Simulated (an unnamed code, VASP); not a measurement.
## C: VASP beside the unnamed code

POSCAR

```
C
1.0
    0.0000000000      2.2271823685      2.2271823685
    2.2271823685      0.0000000000      2.2271823685
    2.2271823685      2.2271823685      0.0000000000
C
2
Direct
    0.0000000000      0.0000000000      0.0000000000
    0.2500000000      0.2500000000      0.2500000000
```

INCAR.step1

```
SYSTEM = C
PREC = Accurate
ENCUT = 600
ISMEAR = 0
SIGMA = 0.1
LREAL = .FALSE.
LASPH = .TRUE.
NELM = 100
GGA = PE
ALGO = Normal
EDIFF = 1E-4
LWAVE = .TRUE.
LCHARG = .FALSE.
```

File INCAR.step2:

```
SYSTEM = C
PREC = Accurate
ENCUT = 600
EDIFF = 1E-6
ISMEAR = 0
SIGMA = 0.1
LREAL = .FALSE.
LASPH = .TRUE.
NELM = 100
ALGO = Normal
ISIF = 3
LWAVE = .FALSE.
LCHARG = .FALSE.
METAGGA = R2SCAN
LMIXTAU = .TRUE.
IBRION = 2
NSW = 80
EDIFFG = -0.05
ISTART = 1
```

KPOINTS

```
regular mesh
0
G
  8 8 8
  0 0 0
```

Input for the unnamed code:

```yaml
crystal:
  lattice:
    - [0.0, 2.2271823685, 2.2271823685]
    - [2.2271823685, 0.0, 2.2271823685]
    - [2.2271823685, 2.2271823685, 0.0]
  atoms:
    - { symbol: C, position: [0.0, 0.0, 0.0] }
    - { symbol: C, position: [0.25, 0.25, 0.25] }
basis:
  ecutwfc: 500
kpoints:
  mp_grid: { grid: [8, 8, 8] }
hamiltonian:
  xc: r2scan
scf:
  occupations: { method: gaussian, width: 0.1 }
output:
  forces: true
  stress: true
  eigenvalues: true
relax:
  adjacent_minimum: "off"
  f_tol: 0.05
  max_steps: 60
  cell: { stress_tol: 0.5 }
```

Alike in both runs: task relaxation of cell and atoms; functional r2SCAN; k mesh 8 × 8 × 8; occupations gaussian, width 0.1 eV; no spin polarisation.

```csv
,VASP,unnamed code
version,VASP 6.6.1,unnamed code
potentials or method,"VASP PAW PBE potentials, release 64 (C), cutoff 600 eV","scalar-relativistic, plane waves, PAW"
valence electrons in the cell,8,8
```

VASP gave:

```
gap on the k mesh at the Fermi level, each at its own relaxed structure (eV) : 4.34
relaxed volume (Å³/atom)                                                     : 5.65
relaxed cell length with the largest relative difference (Å)                 : 2.519
```

Which values does the unnamed code return?

gap on the k mesh at the Fermi level, each at its own relaxed structure (eV): 4.37; relaxed volume (Å³/atom): 5.64; relaxed cell length with the largest relative difference (Å): 2.517.

VASP's potentials were made for PBE, not for r2SCAN.

Noted on VASP's run: the volume moved by over 15 %.

Time and hardware:

- unnamed code: 3.3 s of wall time on 1 thread of an AMD EPYC 9R45 (Zen 5), started by `dft run input.yaml --threads 1 --pin off --max-ram 2560MiB --backend cpu --events-out ev --progress --plain --runs-dir out`.

Each time is that of a single run on a host shared with other jobs, which can slow it. The unnamed code's time covers its whole relaxation, of 7 steps. The unnamed code was a development build.
